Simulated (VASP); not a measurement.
Set up this calculation in VASP 6.6.1, as the native input.

- Task: single point
- Functional: RPBE
- Dispersion: D3(BJ)
- Potentials or basis: VASP PAW PBE potentials, release 64 (Cu_sv_GW, O)
- Cutoff: 820 eV
- k mesh: 10 × 10 × 5
- Occupations: fermi-dirac, width 0.05 eV
- Spin: no spin polarisation
- Dipole correction: no
- Further INCAR settings: ALGO = Normal; EDIFF = 1e-06; NBANDS = 33

The structure of CuO lies in POSCAR:

```
CuO
1.0
    2.3573593924     -1.7226334429      0.0000000000
    2.3573593924      1.7226334429      0.0000000000
   -0.8556569116      0.0000000000      5.0913661947
Cu O
2 2
Direct
    0.5000000000      0.0000000000      0.5000000000
    0.0000000000      0.5000000000      0.0000000000
    0.4184000000      0.5816000000      0.7500000000
    0.5816000000      0.4184000000      0.2500000000
```

The input as run:

INCAR

```
SYSTEM = CuO
PREC = Accurate ; ENCUT = 820
EDIFF = 1E-6 ; ISMEAR = -1
SIGMA = 0.05 ; LREAL = .False.
LASPH = .True. ; NELM = 120
ALGO = Normal ; ISIF = 2
LWAVE = .False. ; LCHARG = .False.
GGA = RP ; IVDW = 12
NBANDS = 33 ; GGA_COMPAT = .False.
```

KPOINTS

```
Automatic mesh
0
Gamma
  10 10 5
  0 0 0
```

Potentials or basis: VASP PAW PBE potentials, release 64 (Cu_sv_GW, O).

Command:

```bash
$ cat potpaw_PBE.64/Cu_sv_GW/POTCAR potpaw_PBE.64/O/POTCAR > POTCAR
$ mpirun -np 1 vasp_std > vasp.out
```

Results of the run:

| Item | Value |
| --- | --- |
| Pressure | -15.6 GPa |
| Largest force | 0.194 eV/Å |
| Band gap on the k mesh | zero (bands 25 and 26 overlap by 0.59 eV) |
| Dispersion energy per atom | -1.130 eV |

Caveat: the cell stands under tension; the dispersion term is far too large for a dense solid, which distorts pressure and volume; the PAW data sets were made with another functional, which shifts forces and pressure a little; semilocal functionals often make such compounds metallic where correlation or magnetic order opens a gap, which also shifts bond lengths.

Wall time 6 min on 1 thread of Intel(R) Xeon(R) Platinum 8488C (Sapphire Rapids) (shared host), peak memory 0.47 GiB.
